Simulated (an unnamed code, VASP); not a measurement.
## Two plane-wave programs on ZrS

The input POSCAR:

```
ZrS
1.0
    0.0000000000      2.6665649139      2.6665649139
    2.6665649139      0.0000000000      2.6665649139
    2.6665649139      2.6665649139      0.0000000000
Zr S
1 1
Direct
    0.5000000000      0.5000000000      0.5000000000
    0.0000000000      0.0000000000      0.0000000000
```

INCAR.step1

```
SYSTEM = ZrS
  ALGO = Normal
  EDIFF = 1E-4
  ENCUT = 600
  GGA = PE
  ISMEAR = 0
  LASPH = .TRUE.
  LCHARG = .FALSE.
  LREAL = .FALSE.
  LWAVE = .TRUE.
  NELM = 60
  PREC = Accurate
  SIGMA = 0.1
```

The input INCAR.step2:

```
SYSTEM = ZrS
  ALGO = Normal
  EDIFF = 1E-7
  EDIFFG = -0.01
  ENCUT = 600
  IBRION = 2
  ISIF = 3
  ISMEAR = 0
  ISTART = 1
  LASPH = .TRUE.
  LCHARG = .FALSE.
  LMIXTAU = .TRUE.
  LREAL = .FALSE.
  LWAVE = .FALSE.
  METAGGA = R2SCAN
  NELM = 60
  NSW = 80
  PREC = Accurate
  SIGMA = 0.1
```

The input KPOINTS:

```
k-points
0
G
  14 14 14
  0 0 0
```

Input for the unnamed code:

```yaml
crystal:
  lattice:
    - [0.0, 2.6665649139, 2.6665649139]
    - [2.6665649139, 0.0, 2.6665649139]
    - [2.6665649139, 2.6665649139, 0.0]
  atoms:
    - { symbol: Zr, position: [0.5, 0.5, 0.5] }
    - { symbol: S, position: [0.0, 0.0, 0.0] }
basis:
  ecutwfc: 500
kpoints:
  mp_grid: { grid: [14, 14, 14] }
hamiltonian:
  xc: r2scan
scf:
  occupations: { method: gaussian, width: 0.1 }
output:
  forces: true
  stress: true
  eigenvalues: true
  write_density: true
  write_potential: true
  elf: true
  volumetric_format: npy
relax:
  adjacent_minimum: "off"
  f_tol: 0.01
  max_steps: 60
  cell: { stress_tol: 0.1 }
```

Alike in both runs: task relaxation of cell and atoms; functional r2SCAN; k mesh 14 × 14 × 14; occupations gaussian, width 0.1 eV; no spin polarisation.

|  | VASP | unnamed code |
| --- | --- | --- |
| version | VASP 6.6.1 | unnamed code |
| potentials or method | VASP PAW PBE potentials, release 64 (Zr_sv, S) | scalar-relativistic, plane waves, PAW |
| plane-wave cutoff (eV) | 600 | 500 |
| valence electrons in the cell | 18 | 18 |

The unnamed code gave:

| Quantity | Value |
| --- | --- |
| gap on the k mesh at the Fermi level, each at its own relaxed structure (eV) | none |
| relaxed volume (Å³/atom) | 17.83 |
| relaxed length of the cell vector where the two differ most in proportion (Å) | 3.695 |

Q: Estimate VASP's values.

A: gap on the k mesh at the Fermi level, each at its own relaxed structure (eV): none; relaxed volume (Å³/atom): 17.82; relaxed length of the cell vector where the two differ most in proportion (Å): 3.694.

VASP's potentials were made for PBE, not for r2SCAN. A gap of «none» marks a metal or a gap that the smearing closes.

Noted on VASP's run: too few bands were computed for a metal, which touches its energy and stress.

How long it took:

- unnamed code: 47 s of wall time on 1 thread of an Arm Neoverse V1, started by `dft run input.yaml --threads 1 --pin off --max-ram 2560MiB --backend cpu --events-out ev --progress --plain --runs-dir out`.

Each run was timed once on a shared host, so it is rough. The unnamed code's time covers its whole relaxation, of 5 steps. The unnamed code was a development build. These times show the scale of the cost.
